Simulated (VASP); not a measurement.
# AlRu (Pm-3m) in VASP: single point with r2SCAN

Aim: the single point of AlRu with r2SCAN.

Program: VASP 6.6.1. These are calculated values, not measurements. Logs are shortened: lines on timing, memory, paths and dates and some standing lists are left out, and cuts for length are marked.

## (1) The cell of the first run

The structure is cubic, space group Pm-3m (No. 221). The conventional cell has a = 2.998 Å, b = 2.998 Å, c = 2.998 Å, α = 90.00°, β = 90.00°, γ = 90.00°. Within 3.4 Å of Ru (site symmetry m-3m) lie 8 Al at 2.60 Å and 6 Ru at 3.00 Å. Al (site symmetry m-3m) has 8 Ru at 2.60 Å and 6 Al at 3.00 Å within 3.4 Å.

## (2) Single point, r2SCAN

POSCAR reads:

```
AlRu
1.0
    2.9975850000      0.0000000000      0.0000000000
    0.0000000000      2.9975850000      0.0000000000
    0.0000000000      0.0000000000      2.9975850000
Ru Al
1 1
Direct
    0.5000000000      0.5000000000      0.5000000000
    0.0000000000      0.0000000000      0.0000000000
```

INCAR.step1 reads:

```
SYSTEM = AlRu
PREC     = Accurate       ! precision mode
ENCUT    = 550            ! plane-wave cutoff, eV
ISMEAR   = -1             ! smearing method
SIGMA    = 0.011          ! smearing width, eV
LREAL    = .False.        ! projectors in reciprocal space
LASPH    = .True.         ! aspherical terms in the spheres
NELM     = 120            ! most SCF steps
NBANDS   = 16             ! bands
GGA      = PE             ! functional
ALGO     = Normal         ! electronic algorithm
EDIFF    = 1E-5           ! SCF threshold, eV
LWAVE    = .True.         ! write WAVECAR
LCHARG   = .False.        ! write CHGCAR
GGA_COMPAT= .False.
```

INCAR.step2 reads:

```
SYSTEM = AlRu
PREC     = Accurate       ! precision mode
ENCUT    = 550            ! plane-wave cutoff, eV
EDIFF    = 1E-6           ! SCF threshold, eV
ISMEAR   = -1             ! smearing method
SIGMA    = 0.011          ! smearing width, eV
LREAL    = .False.        ! projectors in reciprocal space
LASPH    = .True.         ! aspherical terms in the spheres
NELM     = 120            ! most SCF steps
ALGO     = Normal         ! electronic algorithm
ISIF     = 2              ! what is computed and relaxed
LWAVE    = .False.        ! write WAVECAR
LCHARG   = .False.        ! write CHGCAR
METAGGA  = R2SCAN         ! meta-GGA
LMIXTAU  = .True.       
NBANDS   = 16             ! bands
ISTART   = 1            
GGA_COMPAT= .False.
```

KPOINTS reads:

```
Automatic mesh
0
Gamma
  11 11 11
  0 0 0
```

Potentials or basis: VASP PAW PBE potentials, release 64 (Ru_pv, Al).

On the command line:

```
$ cat potpaw_PBE.64/Ru_pv/POTCAR potpaw_PBE.64/Al/POTCAR > POTCAR
$ cp INCAR.step1 INCAR
$ mpirun -np 1 vasp_std > vasp.out
$ cp INCAR.step2 INCAR
$ mpirun -np 1 vasp_std > vasp.out
```

OUTCAR:

```text
SYSTEM = AlRu
   PREC = Accurate
   ENCUT = 550
   EDIFF = 1E-6
   ISMEAR = -1
   LREAL = .False.
   LASPH = .True.
   NELM = 120
   ISIF = 2
   METAGGA = R2SCAN
   ISTART = 1

 ion  position               nearest neighbor table
   1  0.500  0.500  0.500-   2 2.60   2 2.60   2 2.60   2 2.60   2 2.60   2 2.60   2 2.60   2 2.60

   2  0.000  0.000  0.000-   1 2.60   1 2.60   1 2.60   1 2.60   1 2.60   1 2.60   1 2.60   1 2.60

  LATTYP: Found a simple cubic cell.
 ALAT       =     2.9975850000

  Lattice vectors:

 A1 = (   2.9975850000,   0.0000000000,   0.0000000000)
 A2 = (   0.0000000000,   2.9975850000,   0.0000000000)
 A3 = (   0.0000000000,   0.0000000000,   2.9975850000)

Analysis of symmetry for initial positions (statically):
=====================================================================
 Subroutine PRICEL returns:
 Original cell was already a primitive cell.

 Routine SETGRP: Setting up the symmetry group for a
 simple cubic supercell.

 Subroutine GETGRP returns: Found 48 space group operations
 (whereof 48 operations were pure point group operations)
 out of a pool of 48 trial point group operations.

The static configuration has the point symmetry O_h .

Analysis of symmetry for dynamics (positions and initial velocities):
=====================================================================
 Subroutine PRICEL returns:
 Original cell was already a primitive cell.

 Routine SETGRP: Setting up the symmetry group for a
 simple cubic supercell.

 Subroutine GETGRP returns: Found 48 space group operations
 (whereof 48 operations were pure point group operations)
 out of a pool of 48 trial point group operations.

The dynamic configuration has the point symmetry O_h .

 Subroutine INISYM returns: Found 48 space group operations
 (whereof 48 operations are pure point group operations),
 and found     1 'primitive' translations

----------------------------------------------------------------------------------------

                                     Primitive cell

  volume of cell :      26.9348

  direct lattice vectors                    reciprocal lattice vectors
     2.997585000  0.000000000  0.000000000     0.333601883  0.000000000  0.000000000
     0.000000000  2.997585000  0.000000000     0.000000000  0.333601883  0.000000000
     0.000000000  0.000000000  2.997585000     0.000000000  0.000000000  0.333601883

  length of vectors
     2.997585000  2.997585000  2.997585000     0.333601883  0.333601883  0.333601883

  position of ions in fractional coordinates (direct lattice)
     0.500000000  0.500000000  0.500000000
     0.000000000  0.000000000  0.000000000

  ion indices of the primitive-cell ions
   primitive index   ion index
                 1           1
                 2           2

----------------------------------------------------------------------------------------

 KPOINTS: Automatic mesh

Automatic generation of k-mesh.
 Grid dimensions read from file:
 generate k-points for:   11   11   11

 Generating k-lattice:

  Cartesian coordinates                     Fractional coordinates (reciprocal lattice)
     0.030327444  0.000000000  0.000000000     0.090909091  0.000000000  0.000000000
     0.000000000  0.030327444  0.000000000     0.000000000  0.090909091  0.000000000
     0.000000000  0.000000000  0.030327444     0.000000000  0.000000000  0.090909091

  Length of vectors
     0.030327444  0.030327444  0.030327444

  Shift w.r.t. Gamma in fractional coordinates (k-lattice)
     0.000000000  0.000000000  0.000000000

 Subroutine IBZKPT returns following result:
 ===========================================

 Found     56 irreducible k-points:

 Following reciprocal coordinates:
            Coordinates               Weight
  0.000000  0.000000  0.000000      1.000000
  0.090909  0.000000  0.000000      6.000000
  0.181818  0.000000  0.000000      6.000000
  0.272727  0.000000  0.000000      6.000000
  0.363636  0.000000  0.000000      6.000000
  0.454545  0.000000  0.000000      6.000000
[... 16 lines left out ...]
  0.181818  0.090909  0.090909     24.000000
  0.272727  0.090909  0.090909     24.000000
 [... further k-points ...]
   k-points           NKPTS =     56   k-points in BZ     NKDIM =     56   number of bands    NBANDS=     16
   number of dos      NEDOS =    301   number of ions     NIONS =      2
   total plane-waves  NPLWV =  13824
   dimension x,y,z NGX =    24 NGY =   24 NGZ =   24
   dimension x,y,z NGXF=    48 NGYF=   48 NGZF=   48
   ions per type =               1   1
   NGX,Y,Z   is equivalent  to a cutoff of  13.31, 13.31, 13.31 a.u.
   NGXF,Y,Z  is equivalent  to a cutoff of  26.62, 26.62, 26.62 a.u.
 SYSTEM =  AlRu
   PREC   = accura    normal or accurate (medium, high low for compatibility)
   ISTART =      1    job   : 0-new  1-cont  2-samecut
   ICHARG =      0    charge: 1-file 2-atom 10-const
   ISPIN  =      1    spin polarized calculation?
   LNONCOLLINEAR =      F non collinear calculations
   LSORBIT =      F    spin-orbit coupling
   LASPH  =      T    aspherical Exc in radial PAW
   ENCUT  =  550.0 eV  40.42 Ry    6.36 a.u.   5.73  5.73  5.73*2*pi/ulx,y,z
   NELM   =    120;   NELMIN=  2; NELMDL=  0     # of ELM steps
   EDIFF  = 0.1E-05   stopping-criterion for ELM
   LREAL  =      F    real-space projection
   EDIFFG = 0.1E-04   stopping-criterion for IOM
   NSW    =      0    number of steps for IOM
   IBRION =     -1    ionic relax: 0-MD 1-quasi-New 2-CG
   NFREE  =      0    steps in history (QN), initial steepest desc. (CG)
   ISIF   =      2    stress and relaxation
   ISYM   =      2    0-nonsym 1-usesym 2-fastsym
   POTIM  = 0.5000    time-step for ionic-motion
   TEBEG  =    0.0;   TEEND  =   0.0 temperature during run
   PSTRESS=    0.0 pullay stress
   NELECT =      17.0000    total number of electrons
   NUPDOWN=      -1.0000    fix difference up-down
   EMIN   =  10.00;   EMAX   =-10.00  energy-range for DOS
   EFERMI =   0.00;   METHOD = LEGACY
   ISMEAR =    -1;   SIGMA  =   0.01  broadening in eV -4-tet -1-fermi 0-gaus
   EFERMI_NEDOS =   21; number of points for ismear=-14 and -15
   IALGO  =     38    algorithm
   IMIX   =      4    mixing-type and parameters
     AMIX     =   0.40;   BMIX     =  1.00
     AMIX_MAG =   1.60;   BMIX_MAG =  1.00
  volume/ion in A,a.u.               =      13.47        90.88
  Fermi-wavevector in a.u.,A,eV,Ry     =   1.404278  2.653700 26.830628  1.971996
  Thomas-Fermi vector in A             =   2.526855
   LORBIT       =      0    0 simple, 1 ext, 2 COOP (PROOUT), +10 PAW based schemes
   METAGGA = R2SCAN    functional components
   LHFCALC =     F    Hartree Fock is set to
   AEXX    =    0.0000 exact exchange contribution
   IVDW    =     0    specifies the selected vdW correction
   LEPSILON=     F    determine dielectric tensor
   LRPA    =     F    only Hartree local field effects (RPA)
 non-spin polarized calculation
  energy-cutoff  :      550.00
  volume of cell :       26.93
 maximum number of plane-waves:       812
 NGX is ok and might be reduce to    24

 number of electron      16.9999996 magnetization

 Free energy of the ion-electron system (eV)
  ---------------------------------------------------
  ext. energy  EPLUGINS =         0.00000000
  ---------------------------------------------------
  free energy    TOTEN  =       -33.59780702 eV

  energy without entropy =      -33.59637577  energy(sigma->0) =      -33.59709139

 E-fermi :  10.5178     XC(G=0): -13.5820

 val. band max:       10.5155126385   @ k =   0.3636   0.3636   0.2727
 cond. band min:      10.5226711330   @ k =   0.3636   0.3636   0.3636
 fundamental gap:      0.0071584945
 Fermi energy:        10.5178123739

 k-point     1 :       0.0000    0.0000    0.0000
  band No.  band energies     occupation
      1     -32.5894      2.00000
      2     -32.5894      2.00000
      3     -32.5894      2.00000
      4       0.3468      2.00000
      5       6.8392      2.00000
      6       6.8392      2.00000
[... 8 lines left out ...]
     15      21.9147      0.00000
     16      26.8412      0.00000

 k-point     2 :       0.0909    0.0000    0.0000
  band No.  band energies     occupation
      1     -32.6076      2.00000
      2     -32.5878      2.00000
      3     -32.5878      2.00000
      4       0.5139      2.00000
      5       6.8904      2.00000
      6       6.8993      2.00000
[... 8 lines left out ...]
     15      22.5504      0.00000
     16      27.3479      0.00000

 k-point     3 :       0.1818    0.0000    0.0000
  band No.  band energies     occupation
      1     -32.6562      2.00000
      2     -32.5836      2.00000
      3     -32.5836      2.00000
      4       1.0029      2.00000
      5       6.9660      2.00000
      6       7.0670      2.00000
[... 8 lines left out ...]
     15      23.5048      0.00000
     16      28.9235      0.00000

 k-point     4 :       0.2727    0.0000    0.0000
  band No.  band energies     occupation
      1     -32.7194      2.00000
      2     -32.5782      2.00000
      3     -32.5782      2.00000
      4       1.7782      2.00000
      5       6.8298      2.00000
      6       7.3026      2.00000
[... 8 lines left out ...]
     15      24.1409      0.00000
     16      27.4100      0.00000

 k-point     5 :       0.3636    0.0000    0.0000
  band No.  band energies     occupation
      1     -32.7770      2.00000
      2     -32.5731      2.00000
      3     -32.5731      2.00000
      4       2.7842      2.00000
      5       6.2262      2.00000
      6       7.5386      2.00000
[... 8 lines left out ...]
     15      24.5089      0.00000
     16      25.7290      0.00000

 k-point     6 :       0.4545    0.0000    0.0000
  band No.  band energies     occupation
      1     -32.8110      2.00000
      2     -32.5702      2.00000
      3     -32.5702      2.00000
      4       3.9270      2.00000
      5       5.2140      2.00000
      6       7.6893      2.00000
[... 8 lines left out ...]
     15      24.3212      0.00000
     16      24.3212      0.00000
[... 267 lines left out ...]
 k-point    21 :       0.4545    0.4545    0.0000
  band No.  band energies     occupation
      1     -32.7825      2.00000
      2     -32.7820      2.00000
      3     -32.5506      2.00000
      4       4.2330      2.00000
      5       7.1833      2.00000
      6       8.9322      2.00000
[... 8 lines left out ...]
     15      24.9964      0.00000
     16      25.8620      0.00000

 k-point    22 :       0.0909    0.0909    0.0909
  band No.  band energies     occupation
      1     -32.6059      2.00000
      2     -32.6035      2.00000
      3     -32.6035      2.00000
      4       0.8420      2.00000
      5       7.0127      2.00000
      6       7.0127      2.00000
[... 8 lines left out ...]
     15      22.5133      0.00000
     16      28.1964      0.00000

 k-point    23 :       0.1818    0.0909    0.0909
  band No.  band energies     occupation
      1     -32.6527      2.00000
      2     -32.6007      2.00000
      3     -32.5993      2.00000
      4       1.3176      2.00000
      5       7.1123      2.00000
      6       7.1738      2.00000
[... 8 lines left out ...]
     15      23.8986      0.00000
     16      28.1514      0.00000

 k-point    24 :       0.2727    0.0909    0.0909
  band No.  band energies     occupation
      1     -32.7154      2.00000
      2     -32.5949      2.00000
      3     -32.5936      2.00000
      4       2.0686      2.00000
      5       6.9631      2.00000
      6       7.4065      2.00000
[... 8 lines left out ...]
     15      25.0246      0.00000
     16      26.2291      0.00000

 [... further k-points ...]

------------------------ aborting loop because EDIFF is reached ----------------------------------------

  FORCE on cell =-STRESS in cart. coord.  units (eV):
  Direction    XX          YY          ZZ          XY          YZ          ZX
  --------------------------------------------------------------------------------------
  -------------------------------------------------------------------------------------
  Total       -0.5226013     -0.5226013     -0.5226013      0.0000000     -0.0000000      0.0000000
  in kB      -31.0861200    -31.0861200    -31.0861200      0.0000000     -0.0000000      0.0000000
  external PRESSURE =     -31.0861200 kB  Pullay stress =       0.0000000 kB

 VOLUME and BASIS-vectors are now :
 -----------------------------------------------------------------------------
  energy-cutoff  :      550.00
  volume of cell :       26.93
      direct lattice vectors                 reciprocal lattice vectors
     2.997585000  0.000000000  0.000000000     0.333601883  0.000000000  0.000000000
     0.000000000  2.997585000  0.000000000     0.000000000  0.333601883  0.000000000
     0.000000000  0.000000000  2.997585000     0.000000000  0.000000000  0.333601883

 POSITION                                       TOTAL-FORCE (eV/Angst)
 -----------------------------------------------------------------------------------
      1.49879      1.49879      1.49879         0.000000      0.000000      0.000000
      0.00000      0.00000      0.00000         0.000000      0.000000      0.000000
 -----------------------------------------------------------------------------------
    total drift:                                0.000000     -0.000000     -0.000000

  FREE ENERGIE OF THE ION-ELECTRON SYSTEM (eV)
  ---------------------------------------------------
  free  energy   TOTEN  =       -33.5978070207 eV

  energy  without entropy=      -33.5963757680  energy(sigma->0) =      -33.59709139
```

It took 73 s on 1 thread of Intel Xeon 8481C, shared host; peak memory 0.16 GiB.

Results:

- Free energy: -33.5978 eV
- Pressure: -3.1 GPa
- Band gap on the k mesh: zero (an odd number of electrons rules out a gap without spin polarisation)

Caveat: the cell stands under tension; the PAW data sets were made with another functional, which shifts forces and pressure a little.
